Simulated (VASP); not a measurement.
# PtSeO in VASP: notebook, part 2 of 2

VASP 6.6.1. The steps go on from the part before.

## Step 3: Single point, PBE

Contents of INCAR:

```
SYSTEM = PtSeO
PREC     = Accurate       ! precision mode
ENCUT    = 520            ! plane-wave cutoff, eV
EDIFF    = 1E-7           ! SCF threshold, eV
ISMEAR   = 0              ! smearing method
SIGMA    = 0.01           ! smearing width, eV
LREAL    = .FALSE.        ! projectors in reciprocal space
LASPH    = .TRUE.         ! aspherical terms in the spheres
NELM     = 60             ! most SCF steps
ALGO     = Normal         ! electronic algorithm
ISIF     = 2              ! what is computed and relaxed
LWAVE    = .FALSE.        ! write WAVECAR
LCHARG   = .FALSE.        ! write CHGCAR
LDIPOL   = .TRUE.       
IDIPOL   = 3            
DIPOL    = 0.5 0.5 0.307
GGA      = PE             ! functional
NBANDS   = 18             ! bands
```

Contents of KPOINTS:

```
Automatic mesh
0
G
  6 6 1
  0 0 0
```

Contents of POSCAR:

```
PtSeO
1.0
    3.4379100751      0.0000000000      0.0000000000
   -1.7189550376      2.9773174610      0.0000000000
    0.0000000000      0.0000000000     29.2963762120
Pt O Se
1 1 1
Direct
    0.0000000000      0.0000000000      0.3114578267
    0.3333333333      0.6666666667      0.3434677413
    0.6666666667      0.3333333333      0.2666901228
```

Potentials or basis: VASP PAW PBE potentials, release 64 (Pt, O, Se).

On the command line:

```bash
$ cat potpaw_PBE.64/Pt/POTCAR potpaw_PBE.64/O/POTCAR potpaw_PBE.64/Se/POTCAR > POTCAR
$ mpirun -np 1 vasp_std > vasp.out
```

OUTCAR:

```text
SYSTEM = PtSeO
   PREC = Accurate
   ENCUT = 520
   EDIFF = 1E-7
   ISMEAR = 0
   LREAL = .FALSE.
   LASPH = .TRUE.
   NELM = 60
   ISIF = 2
   GGA = PE

 ion  position               nearest neighbor table
   1  0.000  0.000  0.311-   2 2.20   2 2.20   2 2.20   3 2.38   3 2.38   3 2.38
   2  0.333  0.667  0.343-   1 2.20   1 2.20   1 2.20
   3  0.667  0.333  0.267-   1 2.38   1 2.38   1 2.38

  LATTYP: Found a hexagonal cell.
 ALAT       =     3.4379100751
 C/A-ratio  =     8.5215655942

[... 326 lines left out ...]
  Direction    XX          YY          ZZ          XY          YZ          ZX
  --------------------------------------------------------------------------------------
  -------------------------------------------------------------------------------------
  Total        1.4661032      1.4661032      0.6740170     -0.0000000      0.0000000     -0.0000000
  in kB        7.8332421      7.8332421      3.6012054     -0.0000000      0.0000000     -0.0000000
  external PRESSURE =       6.4225632 kB  Pullay stress =       0.0000000 kB

 VOLUME and BASIS-vectors are now :
 -----------------------------------------------------------------------------
  energy-cutoff  :      520.00
  volume of cell :      299.87
      direct lattice vectors                 reciprocal lattice vectors
     3.437910075  0.000000000  0.000000000     0.290874391  0.167936408  0.000000000
    -1.718955038  2.977317461  0.000000000     0.000000000  0.335872816  0.000000000
     0.000000000  0.000000000 29.296376212     0.000000000  0.000000000  0.034133914

 POSITION                                       TOTAL-FORCE (eV/Angst)
 -----------------------------------------------------------------------------------
      0.00000      0.00000      9.12459         0.000000      0.000000      0.062370
     -0.00000      1.98488     10.06236         0.000000      0.000000      0.275929
      1.71896      0.99244      7.81305        -0.000000      0.000000     -0.338299
 -----------------------------------------------------------------------------------
    total drift:                                0.000000     -0.000000     -0.000153

  FREE ENERGIE OF THE ION-ELECTRON SYSTEM (eV)
  ---------------------------------------------------
  free  energy   TOTEN  =       -15.2162136682 eV

  energy  without entropy=      -15.2162136682  energy(sigma->0) =      -15.21621367

 vacuum level on the upper side and lower side of the slab         3.148         0.377
```

Run time: 87 s. Hardware: 1 thread of Intel Xeon Platinum 8375C at 2.90GHz (Ice Lake), shared host; peak memory 0.44 GiB.

Results:

- Free energy: -15.2162 eV
- Largest force: 0.338 eV/Å
- Band gap on the k mesh: 0.82 eV, indirect (least direct gap 1.19 eV)

Forces on the atoms (eV/Å):
```
Pt   0.000  0.000  0.062
O    0.000  0.000  0.276
Se   0.000  0.000 -0.338
```

Levels at points of the mesh, in eV from the valence-band top:
| k point | band 9 | band 10 | band 11 | band 12 | band 13 | band 14 |
| --- | --- | --- | --- | --- | --- | --- |
| (0.00, 0.00, 0.00) | -0.82 | -0.82 | -0.43 | 3.19 | 3.19 | 3.90 |
| (0.50, 0.00, 0.00) | -1.92 | -1.79 | -1.02 | 2.10 | 2.75 | 5.18 |

Caveat: spin-orbit coupling is left out, which moves the levels of the heavy elements.

## Step 4: Single point, r2SCAN

POSCAR is that of step 3.

Contents of INCAR.step1:

```
ALGO = Normal ; DIPOL = 0.5 0.5 0.307
EDIFF = 1E-4 ; ENCUT = 520
GGA = PE ; IDIPOL = 3
ISMEAR = 0 ; LASPH = True
LCHARG = False ; LDIPOL = True
LREAL = False ; LWAVE = True
NBANDS = 18 ; NELM = 100
PREC = Accurate ; SIGMA = 0.01
```

Contents of INCAR.step2:

```
ALGO = Normal ; DIPOL = 0.5 0.5 0.307
EDIFF = 1E-6 ; ENCUT = 520
IDIPOL = 3 ; ISIF = 2
ISMEAR = 0 ; ISTART = 1
LASPH = True ; LCHARG = False
LDIPOL = True ; LMIXTAU = True
LREAL = False ; LWAVE = False
METAGGA = R2SCAN ; NBANDS = 18
NELM = 100 ; PREC = Accurate
SIGMA = 0.01
```

Contents of KPOINTS:

```
k-points
0
Gamma
  6 6 1
```

On the command line:

```bash
$ cat potpaw_PBE.64/Pt/POTCAR potpaw_PBE.64/O/POTCAR potpaw_PBE.64/Se/POTCAR > POTCAR
$ cp INCAR.step1 INCAR
$ mpirun -np 1 vasp_std > vasp.out
$ cp INCAR.step2 INCAR
$ mpirun -np 1 vasp_std > vasp.out
```

Wall time 4.5 min (1 thread of Intel Xeon Platinum 8375C at 2.90GHz (Ice Lake), shared host); peak memory 0.47 GiB.

The run converged. Its results:

```
Free energy            : -72.5322 eV
Largest force          : 0.043 eV/Å
Band gap on the k mesh : 1.01 eV, indirect (least direct gap 1.42 eV)
```

Forces on the atoms (eV/Å):
```
Pt   0.000  0.000  0.003
O    0.000  0.000  0.041
Se   0.000  0.000 -0.043
```

Levels at points of the mesh, in eV from the valence-band top:
```csv
k point,band 8,band 9,band 10,band 11,band 12,band 13,band 14,band 15
"(0.00, 0.00, 0.00)",-1.89,-0.79,-0.79,-0.41,3.43,3.43,4.59,5.37
"(0.50, 0.00, 0.00)",-2.77,-1.99,-1.89,-1.00,2.33,2.99,5.69,7.39
```

Caveat: the PAW data sets were made with another functional, which shifts forces and pressure a little; spin-orbit coupling is left out, which moves the levels of the heavy elements.
